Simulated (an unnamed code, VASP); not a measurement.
## One calculation of CaO, two programs

Contents of POSCAR:

```
CaO
1.0
    0.0000000000      2.4065000000      2.4065000000
    2.4065000000      0.0000000000      2.4065000000
    2.4065000000      2.4065000000      0.0000000000
Ca O
1 1
Direct
    0.0000000000      0.0000000000      0.0000000000
    0.5000000000      0.5000000000      0.5000000000
```

The input INCAR.step1:

```
SYSTEM = CaO
ALGO = Normal
EDIFF = 1E-5
ENCUT = 520
GGA = PE
ISIF = 2
ISMEAR = 0
LASPH = .TRUE.
LREAL = .FALSE.
LWAVE = .TRUE.
NBANDS = 15
NELM = 100
PREC = Accurate
SIGMA = 0.1
```

INCAR.step2

```
SYSTEM = CaO
ALGO = Normal
EDIFF = 1E-6
ENCUT = 520
GGA = PE
HFSCREEN = 0.2079
ISIF = 2
ISMEAR = 0
ISTART = 1
LASPH = .TRUE.
LCHARG = .TRUE.
LELF = .TRUE.
LHFCALC = .TRUE.
LREAL = .FALSE.
LVHAR = .TRUE.
LWAVE = .FALSE.
NBANDS = 15
NELM = 100
PREC = Accurate
PRECFOCK = Normal
SIGMA = 0.1
```

The input KPOINTS:

```
k-points
0
G
  6 6 6
  0 0 0
```

Input for the unnamed code:

```yaml
crystal:
  lattice:
    - [0.0, 2.4065, 2.4065]
    - [2.4065, 0.0, 2.4065]
    - [2.4065, 2.4065, 0.0]
  atoms:
    - { symbol: Ca, position: [0.0, 0.0, 0.0] }
    - { symbol: O, position: [0.5, 0.5, 0.5] }
basis:
  ecutwfc: 420
kpoints:
  mp_grid: { grid: [6, 6, 6] }
hamiltonian:
  xc: hse06
scf:
  occupations: { method: gaussian, width: 0.1 }
output:
  forces: true
  stress: true
  eigenvalues: true
```

Alike in both runs: task single point; functional HSE06; k mesh 6 × 6 × 6; occupations gaussian, width 0.1 eV; no spin polarisation.

|  | VASP | unnamed code |
| --- | --- | --- |
| version | VASP 6.6.1 | unnamed code |
| potentials or method | VASP PAW PBE potentials, release 64 (Ca_sv, O) | scalar-relativistic, plane waves, PAW |
| plane-wave cutoff (eV) | 520 | 420 |
| valence electrons in the cell | 16 | 16 |

```csv
,VASP,unnamed code,unnamed code less VASP
gap on the k mesh at the Fermi level (eV),5.30,5.31,+0.017
least direct gap on the mesh (eV),5.72,5.74,+0.016
pressure (GPa),-0.3,-1.0,-0.71
```

The unnamed code's warnings: stress exchange threshold loose, stress scf threshold loose.

Time and hardware:

- unnamed code: 4.8 s of wall time on 4 threads of an Arm Neoverse V1, started by `dft run input.yaml --threads 4 --pin off --max-ram 10240MiB --backend cpu --events-out ev --progress --plain --runs-dir out`.

Each time is that of a single run on a host shared with other jobs, which can slow it. A run may also have computed things that aren't shown. The unnamed code was a development build. These times show the scale of the cost.
